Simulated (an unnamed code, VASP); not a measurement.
# Two plane-wave programs on SnTe

```
Sn Te
1.0
     5.38790    0.00000    0.00000
    -2.69395    4.66606    0.00000
     0.00000    0.00000    6.42393
Sn Te
2 2
Direct
  0.33333 0.66667 0.25000
  0.66667 0.33333 0.75000
  0.66667 0.33333 0.25000
  0.33333 0.66667 0.75000
```

Alike in both runs: task single point; functional HSE06; k mesh 6 × 6 × 2; no spin polarisation.

```csv
,VASP,unnamed code
version,VASP 6.6.1,unnamed code
potentials or method,"VASP PAW PBE potentials, release 64 (Sn_d, Te)",plane waves
plane-wave cutoff (eV),520,420
occupations,"methfessel-paxton of order 1, width 0.05 eV","cold, width 0.05 eV"
valence electrons in the cell,40,60
```

|  | VASP | unnamed code | unnamed code less VASP |
| --- | --- | --- | --- |
| gap on the k mesh at the Fermi level (eV) | 0.73 | 0.75 | +0.015 |
| pressure (GPa) | 0.2 | 0.3 | +0.14 |
| traceless stress, the component that is largest in VASP (GPa) | 2.85 | 2.80 | -0.049 |

VASP's potentials hold 40 valence electrons a cell and the unnamed code's 60, so a difference there can come from the potentials and not from the codes. The unnamed code's warnings: stress exchange threshold loose, stress scf threshold loose.

The k mesh is coarse, so the values compare programs but aren't converged. Neither program's run includes spin-orbit coupling.

Time and hardware:

|  | VASP | unnamed code |
| --- | --- | --- |
| wall time | not given | 74 s |
| run on | 4 cores (one MPI rank each) | 4 threads |
| processor | Intel Xeon Platinum 8375C (Ice Lake) | Arm Neoverse N1 |
| launch command | `mpirun -np 4 vasp_std > vasp.out` | `dft run input.yaml --threads 4 --pin off --max-ram 3686MiB --backend cpu --events-out ev --progress --plain --runs-dir out` |

Each run was timed once on a shared host, so it is rough. A run may also have computed things that aren't shown. The unnamed code was a development build.
